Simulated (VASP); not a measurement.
# Sn5As3 (Pmmm) in VASP: single point with PBE

Aim: the single point of Sn5As3 with PBE.

Everything below comes from runs of VASP 6.6.1. Logs are shortened: lines on timing, memory, paths and dates and some standing lists are left out, and cuts for length are marked.

## Step 1: The cell of the first run

Symmetry: Pmmm, No. 47, orthorhombic system. The conventional cell has a = 3.982 Å, b = 4.710 Å, c = 10.718 Å, α = 90.00°, β = 90.00°, γ = 90.00°. Within 4.1 Å of Sn (site symmetry mmm) lie 8 As at 3.08 to 3.72 Å and 6 Sn at 3.33 to 3.98 Å. Within 4.0 Å of Sn (site symmetry mmm) lie 4 As at 2.98 Å and 10 Sn at 3.08 to 3.98 Å. Sn (site symmetry mmm) has 10 Sn at 3.08 to 3.98 Å and 4 As at 3.24 Å within 4.1 Å. Sn (site symmetry mm2) has 6 As at 3.08 to 3.18 Å and 8 Sn at 3.33 to 3.98 Å within 4.1 Å. Within 4.0 Å of As (site symmetry mm2) lie 10 Sn at 2.98 to 3.72 Å and 4 As at 3.92 to 3.98 Å. Within 4.1 Å of As (site symmetry mmm) lie 8 Sn at 3.08 Å and 6 As at 3.92 to 3.98 Å.

The cell was generated, and may not be a known phase.

## Step 2: Single point, PBE

INCAR

```
ALGO = Fast
EDIFF = 1E-6
ENCUT = 520
GGA = PE
ISIF = 2
ISMEAR = 0
LASPH = T
LCHARG = F
LREAL = F
LWAVE = F
NBANDS = 52
NELM = 60
PREC = Accurate
SIGMA = 0.1
```

KPOINTS

```
k-points
0
Gamma
  8 8 4
```

POSCAR

```
Sn5As3
1.0
    3.9819287983      0.0000000000      0.0000000000
    0.0000000000      4.7103094943      0.0000000000
    0.0000000000      0.0000000000     10.7175550596
Sn As
5 3
Direct
    0.0000000000      0.0000000000      0.5000000000
    0.0000000000      0.0000000000      0.0000000000
    0.5000000000      0.5000000000      0.0000000000
    0.0000000000      0.5000000000      0.7196666566
    0.0000000000      0.5000000000      0.2803333434
    0.5000000000      0.0000000000      0.7927727502
    0.5000000000      0.0000000000      0.2072272498
    0.5000000000      0.5000000000      0.5000000000
```

Potentials or basis: VASP PAW PBE potentials, release 64 (Sn_d, As).

Command:

```sh
$ cat potpaw_PBE.64/Sn_d/POTCAR potpaw_PBE.64/As/POTCAR > POTCAR
$ mpirun -np 1 vasp_std > vasp.out
```

OUTCAR:

```text
EDIFF = 1E-6
   ENCUT = 520
   GGA = PE
   ISIF = 2
   ISMEAR = 0
   LASPH = T
   LREAL = F
   NELM = 60
   PREC = Accurate

 ion  position               nearest neighbor table
   1  0.000  0.000  0.500-   8 3.08   8 3.08   8 3.08   8 3.08   5 3.33   5 3.33   4 3.33   4 3.33

   2  0.000  0.000  0.000-   6 2.98   7 2.98   6 2.98   7 2.98   3 3.08   3 3.08   3 3.08   3 3.08

   3  0.500  0.500  0.000-   2 3.08   2 3.08   2 3.08   2 3.08   6 3.24   7 3.24   7 3.24   6 3.24
                             5 3.60   4 3.60   5 3.60   4 3.60
   4  0.000  0.500  0.720-   8 3.08   8 3.08   6 3.18   6 3.18   6 3.18   6 3.18   1 3.33   1 3.33
                             3 3.60   3 3.60
   5  0.000  0.500  0.280-   8 3.08   8 3.08   7 3.18   7 3.18   7 3.18   7 3.18   1 3.33   1 3.33
                             3 3.60   3 3.60
   6  0.500  0.000  0.793-   2 2.98   2 2.98   4 3.18   4 3.18   4 3.18   4 3.18   3 3.24   3 3.24

   7  0.500  0.000  0.207-   2 2.98   2 2.98   5 3.18   5 3.18   5 3.18   5 3.18   3 3.24   3 3.24

   8  0.500  0.500  0.500-   4 3.08   5 3.08   4 3.08   5 3.08   1 3.08   1 3.08   1 3.08   1 3.08

  LATTYP: Found a simple orthorhombic cell.
 ALAT       =     3.9819287983
 B/A-ratio  =     1.1829215772
 C/A-ratio  =     2.6915486445

  Lattice vectors:

 A1 = (   3.9819287983,   0.0000000000,   0.0000000000)
 A2 = (   0.0000000000,   4.7103094943,   0.0000000000)
 A3 = (   0.0000000000,   0.0000000000,  10.7175550596)

Analysis of symmetry for initial positions (statically):
=====================================================================
 Subroutine PRICEL returns:
 Original cell was already a primitive cell.

 Routine SETGRP: Setting up the symmetry group for a
 simple orthorhombic supercell.

 Subroutine GETGRP returns: Found  8 space group operations
 (whereof  8 operations were pure point group operations)
 out of a pool of  8 trial point group operations.

The static configuration has the point symmetry D_2h.

Analysis of symmetry for dynamics (positions and initial velocities):
=====================================================================
 Subroutine PRICEL returns:
 Original cell was already a primitive cell.

 Routine SETGRP: Setting up the symmetry group for a
 simple orthorhombic supercell.

 Subroutine GETGRP returns: Found  8 space group operations
 (whereof  8 operations were pure point group operations)
 out of a pool of  8 trial point group operations.

The dynamic configuration has the point symmetry D_2h.

 Subroutine INISYM returns: Found  8 space group operations
[... 116 lines left out ...]
   ISYM   =      2    0-nonsym 1-usesym 2-fastsym
   POTIM  = 0.5000    time-step for ionic-motion
   TEBEG  =    0.0;   TEEND  =   0.0 temperature during run
   PSTRESS=    0.0 pullay stress
   NELECT =      85.0000    total number of electrons
   NUPDOWN=      -1.0000    fix difference up-down
   EMIN   =  10.00;   EMAX   =-10.00  energy-range for DOS
   EFERMI =   0.00;   METHOD = LEGACY
   ISMEAR =     0;   SIGMA  =   0.10  broadening in eV -4-tet -1-fermi 0-gaus
   EFERMI_NEDOS =   21; number of points for ismear=-14 and -15
   IALGO  =     68    algorithm
   IMIX   =      4    mixing-type and parameters
     AMIX     =   0.40;   BMIX     =  1.00
     AMIX_MAG =   1.60;   BMIX_MAG =  1.00
  volume/ion in A,a.u.               =      25.13       169.57
  Fermi-wavevector in a.u.,A,eV,Ry     =   1.228763  2.322026 20.542884  1.509859
  Thomas-Fermi vector in A             =   2.363676
   LORBIT       =      0    0 simple, 1 ext, 2 COOP (PROOUT), +10 PAW based schemes
   GGA     = PE    functional components
   LHFCALC =     F    Hartree Fock is set to
   AEXX    =    0.0000 exact exchange contribution
   IVDW    =     0    specifies the selected vdW correction
   LEPSILON=     F    determine dielectric tensor
   LRPA    =     F    only Hartree local field effects (RPA)
 non-spin polarized calculation
 RMM-DIIS sequential band-by-band and
 Gauss-broadening in eV      SIGMA  =   0.10
  energy-cutoff  :      520.00
  volume of cell :      201.02
 maximum number of plane-waves:      5450
 NGX is ok and might be reduce to    30

 number of electron      85.0000036 magnetization

 Free energy of the ion-electron system (eV)
  ---------------------------------------------------
  ext. energy  EPLUGINS =         0.00000000
  ---------------------------------------------------
  free energy    TOTEN  =       -32.16552035 eV

  energy without entropy =      -32.14665015  energy(sigma->0) =      -32.15608525

 E-fermi :   7.0203     XC(G=0): -10.2562

 val. band max:        7.0185274914   @ k =   0.2500   0.5000   0.5000
 cond. band min:       7.0217156618   @ k =   0.2500   0.1250   0.0000
 fundamental gap:      0.0031881704
 Fermi energy:         7.0203479908

 k-point     1 :       0.0000    0.0000    0.0000
  band No.  band energies     occupation
      1     -14.7761      2.00000
      2     -14.6592      2.00000
      3     -14.6524      2.00000
      4     -14.6255      2.00000
      5     -14.6027      2.00000
      6     -14.5929      2.00000
[... 1309 lines left out ...]
     51      11.7328      0.00000
     52      12.2604      0.00000

 [... further k-points ...]

------------------------ aborting loop because EDIFF is reached ----------------------------------------

  FORCE on cell =-STRESS in cart. coord.  units (eV):
  Direction    XX          YY          ZZ          XY          YZ          ZX
  --------------------------------------------------------------------------------------
  -------------------------------------------------------------------------------------
  Total       -0.0014470      0.0050399      0.0089158     -0.0000000      0.0000000      0.0000000
  in kB       -0.0115326      0.0401695      0.0710615     -0.0000000      0.0000000      0.0000000
  external PRESSURE =       0.0332328 kB  Pullay stress =       0.0000000 kB

 VOLUME and BASIS-vectors are now :
 -----------------------------------------------------------------------------
  energy-cutoff  :      520.00
  volume of cell :      201.02
      direct lattice vectors                 reciprocal lattice vectors
     3.981928798  0.000000000  0.000000000     0.251134576  0.000000000  0.000000000
     0.000000000  4.710309494  0.000000000     0.000000000  0.212300275  0.000000000
     0.000000000  0.000000000 10.717555060     0.000000000  0.000000000  0.093304862

 POSITION                                       TOTAL-FORCE (eV/Angst)
 -----------------------------------------------------------------------------------
      0.00000      0.00000      5.35878         0.000000      0.000000      0.000000
      0.00000      0.00000      0.00000         0.000000      0.000000      0.000000
      1.99096      2.35515      0.00000         0.000000      0.000000      0.000000
      0.00000      2.35515      7.71307         0.000000      0.000000     -0.000601
      0.00000      2.35515      3.00449         0.000000      0.000000      0.000601
      1.99096      0.00000      8.49659         0.000000      0.000000     -0.007198
      1.99096      0.00000      2.22097         0.000000      0.000000      0.007198
      1.99096      2.35515      5.35878         0.000000      0.000000      0.000000
 -----------------------------------------------------------------------------------
    total drift:                                0.000000      0.000000     -0.000000

  FREE ENERGIE OF THE ION-ELECTRON SYSTEM (eV)
  ---------------------------------------------------
  free  energy   TOTEN  =       -32.1655203545 eV

  energy  without entropy=      -32.1466501477  energy(sigma->0) =      -32.15608525
```

Run time: 9.8 min. Hardware: 1 thread of AMD EPYC 7R13 (Zen 3), shared host; peak memory 0.64 GiB.

Results:

| Item | Value |
| --- | --- |
| Free energy | -32.1655 eV |
| Pressure | 0.0 GPa |
| Largest force | 0.007 eV/Å |
| Band gap on the k mesh | zero (an odd number of electrons rules out a gap without spin polarisation) |

Forces in eV/Å, atoms in the order of the input:
```
Sn   0.000  0.000  0.000
Sn   0.000  0.000  0.000
Sn   0.000  0.000  0.000
Sn   0.000  0.000 -0.001
Sn   0.000  0.000  0.001
As   0.000  0.000 -0.007
As   0.000  0.000  0.007
As   0.000  0.000  0.000
```

Levels at points of the mesh, in eV from the Fermi level:
| k point | band 39 | band 40 | band 41 | band 42 | band 43 | band 44 | band 45 | band 46 | band 47 | band 48 |
| --- | --- | --- | --- | --- | --- | --- | --- | --- | --- | --- |
| (0.00, 0.00, 0.00) | -1.45 | -1.07 | -1.01 | -0.34 | 0.20 | 1.00 | 1.22 | 1.44 | 1.65 | 2.98 |
| (0.50, 0.00, 0.00) | -1.34 | -1.18 | -1.15 | -1.07 | -0.54 | -0.29 | -0.15 | 0.16 | 0.56 | 1.17 |
| (0.00, 0.50, 0.00) | -0.35 | -0.28 | -0.18 | 0.62 | 1.07 | 1.29 | 1.39 | 1.81 | 1.88 | 2.42 |
| (0.50, 0.50, 0.00) | -2.42 | -2.37 | -1.98 | -1.53 | -1.33 | -0.65 | -0.12 | 2.40 | 3.00 | 3.88 |
| (0.00, 0.00, 0.50) | -1.89 | -1.87 | -0.95 | -0.45 | -0.18 | 0.41 | 1.07 | 1.75 | 2.18 | 3.36 |
| (0.50, 0.00, 0.50) | -1.00 | -0.96 | -0.77 | -0.66 | -0.62 | -0.57 | -0.46 | -0.25 | 0.41 | 1.58 |
| (0.00, 0.50, 0.50) | -1.05 | -0.37 | 0.75 | 0.95 | 0.95 | 1.26 | 1.58 | 1.58 | 2.03 | 2.12 |
| (0.50, 0.50, 0.50) | -3.74 | -3.69 | -3.23 | -0.58 | -0.08 | 1.29 | 1.36 | 1.57 | 1.58 | 1.90 |

Caveat: spin-orbit coupling is left out, which moves the levels of the heavy elements.
